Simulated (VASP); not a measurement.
## Hg: relaxation of cell and atoms with LDA

Hg:

```
Hg
1.0
     0.00000    2.59647    2.59647
     2.59647    0.00000    2.59647
     2.59647    2.59647    0.00000
Hg
2
Direct
  0.87500 0.87500 0.87500
  0.12500 0.12500 0.12500
```

- Program: VASP 6.6.1
- Task: relaxation of cell and atoms
- Functional: LDA
- Potentials or basis: VASP PAW LDA potentials, release 64 (Hg)
- Cutoff: 600 eV
- k mesh: 13 × 13 × 13
- Occupations: fermi-dirac, width 0.08 eV
- Spin: no spin polarisation
- Target pressure: 130 GPa
- Dipole correction: no
- Further INCAR settings: ALGO = Normal; EDIFF = 1e-06; IBRION = 2; EDIFFG = -0.005; NSW = 32; ISIF = 3

| Item | Value |
| --- | --- |
| Relaxed volume | 17.81 Å³/atom |
| Relaxed cell | a = 3.693 Å, b = 3.693 Å, c = 3.693 Å, α = 60.00°, β = 60.00°, γ = 60.00° |
| Space group after relaxing (to 0.1 Å) | Fd-3m (No. 227) |
| Energy change on relaxing (the run minimises the enthalpy) | -257.3 meV/atom |
| Ionic steps | 4 |
| Pressure after relaxing | 130.0 GPa |
| Band gap on the k mesh | zero (bands 12 and 13 overlap by 10.47 eV) |

Step by step:
```
step  energy change (eV)  largest force (eV/Å)  pressure (GPa)  volume (Å³)
   1              0.0000                0.0000          140.16        35.01
   2             -3.6931                0.0000           68.14        40.94
   3             -0.5569                0.0000          129.15        35.67
   4             -0.5145                0.0000          129.98        35.62
```

Final structure:
```
CELL_PARAMETERS angstrom
0.00000 2.61149 2.61149
2.61149 0.00000 2.61149
2.61149 2.61149 0.00000
ATOMIC_POSITIONS crystal
Hg 0.87500 0.87500 0.87500
Hg 0.12500 0.12500 0.12500
```

Levels at points of the mesh, in eV from the Fermi level:
| k point | band 9 | band 10 | band 11 | band 12 | band 13 | band 14 | band 15 | band 16 |
| --- | --- | --- | --- | --- | --- | --- | --- | --- |
| (0.00, 0.00, 0.00) | -8.11 | -6.17 | -6.17 | 8.97 | 9.03 | 9.91 | 9.91 | 9.91 |

Wall time 2.5 min on 1 thread of Intel(R) Xeon(R) Platinum 8375C CPU @ 2.90GHz (Ice Lake) (shared host), peak memory 0.19 GiB.

Caveat: the cell is relaxed towards a set pressure, so the run minimises the enthalpy, not the energy; spin-orbit coupling is left out, which moves the levels of the heavy elements.
